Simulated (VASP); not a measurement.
# NaCl (Fm-3m) in VASP: a series of runs

NaCl is run at these levels: LDA; tasks: single point.

Everything below comes from runs of VASP 6.6.1. Logs are shortened: lines on timing, memory, paths and dates and some standing lists are left out, and cuts for length are marked.

## 1. The cell of the first run

It takes space group Fm-3m (No. 225, cubic). The conventional cell has a = 5.464 Å, b = 5.464 Å, c = 5.464 Å, α = 90.00°, β = 90.00°, γ = 90.00°. Na (site symmetry m-3m) has 6 Cl at 2.73 Å within 3.6 Å. Cl (site symmetry m-3m) has 6 Na at 2.73 Å within 3.6 Å.

## 2. Single point, LDA

The input, INCAR:

```
ALGO = Normal ; EDIFF = 1E-6
ENCUT = 500 ; GGA_COMPAT = F
ISIF = 2 ; ISMEAR = 0
LASPH = T ; LCHARG = T
LELF = T ; LREAL = F
LVHAR = T ; LWAVE = F
NBANDS = 22 ; NELM = 120
PREC = Accurate ; SIGMA = 0.02
```

The input, KPOINTS:

```
k-points
0
Gamma
  6 6 4
```

The input, POSCAR:

```
NaCl
1.0
    3.8635256282      0.0000000000      0.0000000000
    0.0000000000      3.8635256282      0.0000000000
    0.0000000000      0.0000000000      5.4638503069
Na Cl
2 2
Direct
    0.0000000000      0.0000000000      0.0000000000
    0.5000000000      0.5000000000      0.5000000000
    0.5000000000      0.5000000000      0.0000000000
    0.0000000000      0.0000000000      0.5000000000
```

Potentials or basis: VASP PAW LDA potentials, release 64 (Na_pv, Cl).

Started as:

```sh
> cat potpaw_LDA.64/Na_pv/POTCAR potpaw_LDA.64/Cl/POTCAR > POTCAR
> mpirun -np 1 vasp_std > vasp.out
```

OUTCAR:

```text
EDIFF = 1E-6
   ENCUT = 500
   ISIF = 2
   ISMEAR = 0
   LASPH = T
   LREAL = F
   NELM = 120
   PREC = Accurate

 ion  position               nearest neighbor table
   1  0.000  0.000  0.000-
   2  0.500  0.500  0.500-
   3  0.500  0.500  0.000-
   4  0.000  0.000  0.500-

  LATTYP: Found a simple tetragonal cell.
 ALAT       =     3.8635256282
 C/A-ratio  =     1.4142135533

  Lattice vectors:

 A1 = (   3.8635256282,   0.0000000000,   0.0000000000)
 A2 = (   0.0000000000,   3.8635256282,   0.0000000000)
 A3 = (   0.0000000000,   0.0000000000,   5.4638503069)

Analysis of symmetry for initial positions (statically):
=====================================================================
 Subroutine PRICEL returns following result:

  LATTYP: Found a face centered cubic cell.
 ALAT       =     5.4638503244

  Lattice vectors:

 A1 = (  -1.9317628141,  -1.9317628141,  -2.7319251534)
 A2 = (   1.9317628141,  -1.9317628141,  -2.7319251535)
 A3 = (   0.0000000000,  -3.8635256282,   0.0000000000)

   2 primitive cells build up your supercell.

 Routine SETGRP: Setting up the symmetry group for a
 simple tetragonal supercell.

 Subroutine GETGRP returns: Found 16 space group operations
 (whereof 16 operations were pure point group operations)
 out of a pool of 16 trial point group operations.

The static configuration has the point symmetry D_4h.

Analysis of symmetry for dynamics (positions and initial velocities):
=====================================================================
 Subroutine PRICEL returns following result:

  LATTYP: Found a face centered cubic cell.
 ALAT       =     5.4638503244

  Lattice vectors:

 A1 = (  -1.9317628141,  -1.9317628141,  -2.7319251534)
 A2 = (   1.9317628141,  -1.9317628141,  -2.7319251535)
 A3 = (   0.0000000000,  -3.8635256282,   0.0000000000)

   2 primitive cells build up your supercell.

 Routine SETGRP: Setting up the symmetry group for a
 simple tetragonal supercell.

 Subroutine GETGRP returns: Found 16 space group operations
[... 93 lines left out ...]
 SYSTEM =  unknown system
   PREC   = accura    normal or accurate (medium, high low for compatibility)
   ISTART =      0    job   : 0-new  1-cont  2-samecut
   ICHARG =      2    charge: 1-file 2-atom 10-const
   ISPIN  =      1    spin polarized calculation?
   LNONCOLLINEAR =      F non collinear calculations
   LSORBIT =      F    spin-orbit coupling
   LASPH  =      T    aspherical Exc in radial PAW
   ENCUT  =  500.0 eV  36.75 Ry    6.06 a.u.   7.04  7.04  9.96*2*pi/ulx,y,z
   NELM   =    120;   NELMIN=  2; NELMDL= -5     # of ELM steps
   EDIFF  = 0.1E-05   stopping-criterion for ELM
   LREAL  =      F    real-space projection
   EDIFFG = 0.1E-04   stopping-criterion for IOM
   NSW    =      0    number of steps for IOM
   IBRION =     -1    ionic relax: 0-MD 1-quasi-New 2-CG
   NFREE  =      0    steps in history (QN), initial steepest desc. (CG)
   ISIF   =      2    stress and relaxation
   ISYM   =      2    0-nonsym 1-usesym 2-fastsym
   POTIM  = 0.5000    time-step for ionic-motion
   TEBEG  =    0.0;   TEEND  =   0.0 temperature during run
   PSTRESS=    0.0 pullay stress
   NELECT =      28.0000    total number of electrons
   NUPDOWN=      -1.0000    fix difference up-down
   EMIN   =  10.00;   EMAX   =-10.00  energy-range for DOS
   EFERMI =   0.00;   METHOD = LEGACY
   ISMEAR =     0;   SIGMA  =   0.02  broadening in eV -4-tet -1-fermi 0-gaus
   EFERMI_NEDOS =   21; number of points for ismear=-14 and -15
   IALGO  =     38    algorithm
   IMIX   =      4    mixing-type and parameters
     AMIX     =   0.40;   BMIX     =  1.00
     AMIX_MAG =   1.60;   BMIX_MAG =  1.00
  volume/ion in A,a.u.               =      20.39       137.60
  Fermi-wavevector in a.u.,A,eV,Ry     =   1.146319  2.166228 17.878689  1.314047
  Thomas-Fermi vector in A             =   2.283004
   LORBIT       =      0    0 simple, 1 ext, 2 COOP (PROOUT), +10 PAW based schemes
   GGA     = CA    functional components
   LHFCALC =     F    Hartree Fock is set to
   AEXX    =    0.0000 exact exchange contribution
   IVDW    =     0    specifies the selected vdW correction
   LEPSILON=     F    determine dielectric tensor
   LRPA    =     F    only Hartree local field effects (RPA)
 non-spin polarized calculation
 Gauss-broadening in eV      SIGMA  =   0.02
  energy-cutoff  :      500.00
  volume of cell :       81.56
 maximum number of plane-waves:      2112
   NGX = 15   NGY = 15   NGZ = 19

 number of electron      28.0000043 magnetization

 Free energy of the ion-electron system (eV)
  ---------------------------------------------------
  ext. energy  EPLUGINS =         0.00000000
  ---------------------------------------------------
  free energy    TOTEN  =       -14.77811161 eV

  energy without entropy =      -14.77811161  energy(sigma->0) =      -14.77811161

 E-fermi :  -0.1893     XC(G=0):  -9.1391

 val. band max:       -0.3558079448   @ k =   0.0000   0.0000   0.0000
 cond. band min:       4.7260782365   @ k =   0.0000   0.0000   0.0000
 fundamental gap:      5.0818861813
 Fermi energy:        -0.1893440552

 k-point     1 :       0.0000    0.0000    0.0000
  band No.  band energies     occupation
      1     -21.0157      2.00000
      2     -20.9962      2.00000
      3     -20.9962      2.00000
      4     -20.9833      2.00000
      5     -20.9833      2.00000
      6     -20.9833      2.00000
[... 589 lines left out ...]
     21      10.6976      0.00000
     22      10.6976      0.00000

 [... further k-points ...]

------------------------ aborting loop because EDIFF is reached ----------------------------------------

  FORCE on cell =-STRESS in cart. coord.  units (eV):
  Direction    XX          YY          ZZ          XY          YZ          ZX
  --------------------------------------------------------------------------------------
  -------------------------------------------------------------------------------------
  Total       -0.0114606     -0.0114606     -0.0107666      0.0000000      0.0000000      0.0000000
  in kB       -0.2251393     -0.2251393     -0.2115064      0.0000000      0.0000000      0.0000000
  external PRESSURE =      -0.2205950 kB  Pullay stress =       0.0000000 kB

 VOLUME and BASIS-vectors are now :
 -----------------------------------------------------------------------------
  energy-cutoff  :      500.00
  volume of cell :       81.56
      direct lattice vectors                 reciprocal lattice vectors
     3.863525628  0.000000000  0.000000000     0.258830948  0.000000000  0.000000000
     0.000000000  3.863525628  0.000000000     0.000000000  0.258830948  0.000000000
     0.000000000  0.000000000  5.463850307     0.000000000  0.000000000  0.183021120

 POSITION                                       TOTAL-FORCE (eV/Angst)
 -----------------------------------------------------------------------------------
      0.00000      0.00000      0.00000        -0.000000      0.000000     -0.000000
      1.93176      1.93176      2.73193         0.000000      0.000000      0.000000
      1.93176      1.93176      0.00000        -0.000000     -0.000000     -0.000000
      0.00000      0.00000      2.73193         0.000000     -0.000000     -0.000000
 -----------------------------------------------------------------------------------
    total drift:                                0.000000      0.000000      0.000000

  FREE ENERGIE OF THE ION-ELECTRON SYSTEM (eV)
  ---------------------------------------------------
  free  energy   TOTEN  =       -14.7781116053 eV

  energy  without entropy=      -14.7781116053  energy(sigma->0) =      -14.77811161
```

stdout:

```text
POSCAR found type information on POSCAR NaCl
 POSCAR found :  2 types and       4 ions
 scaLAPACK will be used
 LDA part: xc-table for (Slater(with rela. corr.)+CA(PZ))
 , standard interpolation
 POSCAR, INCAR and KPOINTS ok, starting setup
 FFT: planning ... GRIDC
 FFT: planning ... GRID_SOFT
 FFT: planning ... GRID
 WAVECAR not read
 entering main loop
```

Wall time 41 s (1 thread of Intel Xeon 8481C, shared host); peak memory 0.17 GiB.

What came out:

```
Free energy            : -14.7781 eV
Pressure               : 0.0 GPa
Band gap on the k mesh : 5.08 eV
```

Levels at points of the mesh, in eV from the valence-band top:
```
           k point  band 12  band 13  band 14  band 15  band 16  band 17
(0.00, 0.00, 0.00)     0.00     0.00     0.00     5.08     7.44     7.63
(0.50, 0.00, 0.00)    -0.98    -0.34    -0.34     8.27     8.27     9.58
(0.50, 0.50, 0.00)    -0.72    -0.72    -0.72     7.44     7.44     7.63
(0.00, 0.00, 0.50)    -0.39    -0.39    -0.39     7.21     7.21     8.76
(0.50, 0.00, 0.50)    -0.33    -0.33    -0.33     7.05     7.05    10.90
(0.50, 0.50, 0.50)    -1.45    -0.93    -0.93     8.88     8.88     9.62
```

## 3. Single point, LDA

The input, INCAR:

```
SYSTEM = NaCl
ALGO = Normal
EDIFF = 1E-6
ENCUT = 500
GGA_COMPAT = .FALSE.
ISIF = 2
ISMEAR = 0
LASPH = .TRUE.
LCHARG = .FALSE.
LREAL = .FALSE.
LWAVE = .FALSE.
NBANDS = 22
NELM = 120
PREC = Accurate
SIGMA = 0.02
```

The input, KPOINTS:

```
k-points
0
G
  6 6 4
  0 0 0
```

POSCAR is that of step 2.

Potentials or basis: VASP PAW LDA potentials, release 64 (Na_pv, Cl).

Started as:

```sh
> cat potpaw_LDA.64/Na_pv/POTCAR potpaw_LDA.64/Cl/POTCAR > POTCAR
> mpirun -np 1 vasp_std > vasp.out
```

Run time: 31 s. Hardware: 1 thread of Intel Xeon 8481C, shared host; peak memory 0.17 GiB.

It converged, with:

- Free energy: -14.7781 eV
- Pressure: 0.0 GPa
- Band gap on the k mesh: 5.08 eV

Levels at points of the mesh, in eV from the valence-band top:
| k point | band 12 | band 13 | band 14 | band 15 | band 16 | band 17 |
| --- | --- | --- | --- | --- | --- | --- |
| (0.00, 0.00, 0.00) | 0.00 | 0.00 | 0.00 | 5.08 | 7.44 | 7.63 |
| (0.50, 0.00, 0.00) | -0.98 | -0.34 | -0.34 | 8.27 | 8.27 | 9.58 |
| (0.50, 0.50, 0.00) | -0.72 | -0.72 | -0.72 | 7.44 | 7.44 | 7.63 |
| (0.00, 0.00, 0.50) | -0.39 | -0.39 | -0.39 | 7.21 | 7.21 | 8.76 |
| (0.50, 0.00, 0.50) | -0.33 | -0.33 | -0.33 | 7.05 | 7.05 | 10.90 |
| (0.50, 0.50, 0.50) | -1.45 | -0.93 | -0.93 | 8.88 | 8.88 | 9.62 |

## 4. Single point, LDA

The input, INCAR:

```
  ALGO = Normal
  EDIFF = 1E-6
  ENCUT = 500
  GGA = CA
  GGA_COMPAT = F
  ISIF = 2
  ISMEAR = 0
  LASPH = T
  LCHARG = T
  LELF = T
  LREAL = F
  LVHAR = T
  LWAVE = F
  NBANDS = 22
  NELM = 120
  PREC = Accurate
  SIGMA = 0.02
```

The input, KPOINTS:

```
k-points
0
Gamma
  6 6 4
```

POSCAR is that of step 3.

Potentials or basis: VASP PAW LDA potentials, release 64 (Na_pv, Cl).

Started as:

```sh
> cat potpaw_LDA.64/Na_pv/POTCAR potpaw_LDA.64/Cl/POTCAR > POTCAR
> mpirun -np 1 vasp_std > vasp.out
```

OUTCAR:

```text
EDIFF = 1E-6
   ENCUT = 500
   GGA = CA
   ISIF = 2
   ISMEAR = 0
   LASPH = T
   LREAL = F
   NELM = 120
   PREC = Accurate

 ion  position               nearest neighbor table
   1  0.000  0.000  0.000-
   2  0.500  0.500  0.500-
   3  0.500  0.500  0.000-
   4  0.000  0.000  0.500-

  LATTYP: Found a simple tetragonal cell.
[... 813 lines left out ...]

  FORCE on cell =-STRESS in cart. coord.  units (eV):
  Direction    XX          YY          ZZ          XY          YZ          ZX
  --------------------------------------------------------------------------------------
  -------------------------------------------------------------------------------------
  Total       -0.0114606     -0.0114606     -0.0107666      0.0000000      0.0000000      0.0000000
  in kB       -0.2251393     -0.2251393     -0.2115064      0.0000000      0.0000000      0.0000000
  external PRESSURE =      -0.2205950 kB  Pullay stress =       0.0000000 kB

 VOLUME and BASIS-vectors are now :
 -----------------------------------------------------------------------------
  energy-cutoff  :      500.00
  volume of cell :       81.56
      direct lattice vectors                 reciprocal lattice vectors
     3.863525628  0.000000000  0.000000000     0.258830948  0.000000000  0.000000000
     0.000000000  3.863525628  0.000000000     0.000000000  0.258830948  0.000000000
     0.000000000  0.000000000  5.463850307     0.000000000  0.000000000  0.183021120

 POSITION                                       TOTAL-FORCE (eV/Angst)
 -----------------------------------------------------------------------------------
      0.00000      0.00000      0.00000        -0.000000      0.000000     -0.000000
      1.93176      1.93176      2.73193         0.000000      0.000000      0.000000
      1.93176      1.93176      0.00000        -0.000000     -0.000000     -0.000000
      0.00000      0.00000      2.73193         0.000000     -0.000000     -0.000000
 -----------------------------------------------------------------------------------
    total drift:                                0.000000      0.000000      0.000000

  FREE ENERGIE OF THE ION-ELECTRON SYSTEM (eV)
  ---------------------------------------------------
  free  energy   TOTEN  =       -14.7781116053 eV

  energy  without entropy=      -14.7781116053  energy(sigma->0) =      -14.77811161
```

stdout:

```text
POSCAR found type information on POSCAR NaCl
 POSCAR found :  2 types and       4 ions
 scaLAPACK will be used
 LDA part: xc-table for (Slater(with rela. corr.)+CA(PZ))
 , standard interpolation
 POSCAR, INCAR and KPOINTS ok, starting setup
 FFT: planning ... GRIDC
 FFT: planning ... GRID_SOFT
 FFT: planning ... GRID
 WAVECAR not read
 entering main loop
```

Run time: 31 s. Hardware: 1 thread of Intel Xeon 8481C, shared host; peak memory 0.17 GiB.

Results:

```yaml
Free_energy: -14.7781 eV
Pressure: 0.0 GPa
Band_gap_on_the_k_mesh: 5.08 eV
```

Levels at points of the mesh, in eV from the valence-band top:
```csv
k point,band 10,band 11,band 12,band 13,band 14,band 15,band 16,band 17,band 18,band 19
"(0.00, 0.00, 0.00)",-0.72,-0.72,0.00,0.00,0.00,5.08,7.44,7.63,10.93,10.93
"(0.50, 0.00, 0.00)",-1.77,-0.98,-0.98,-0.34,-0.34,8.27,8.27,9.58,9.58,10.03
"(0.50, 0.50, 0.00)",-2.01,-0.72,-0.72,-0.72,-0.72,7.44,7.44,7.63,7.63,11.63
"(0.00, 0.00, 0.50)",-1.30,-0.39,-0.39,-0.39,-0.39,7.21,7.21,8.76,8.76,10.85
"(0.50, 0.00, 0.50)",-2.34,-0.33,-0.33,-0.33,-0.33,7.05,7.05,10.90,10.90,10.90
"(0.50, 0.50, 0.50)",-1.45,-1.45,-1.45,-0.93,-0.93,8.88,8.88,9.62,9.62,9.62
```
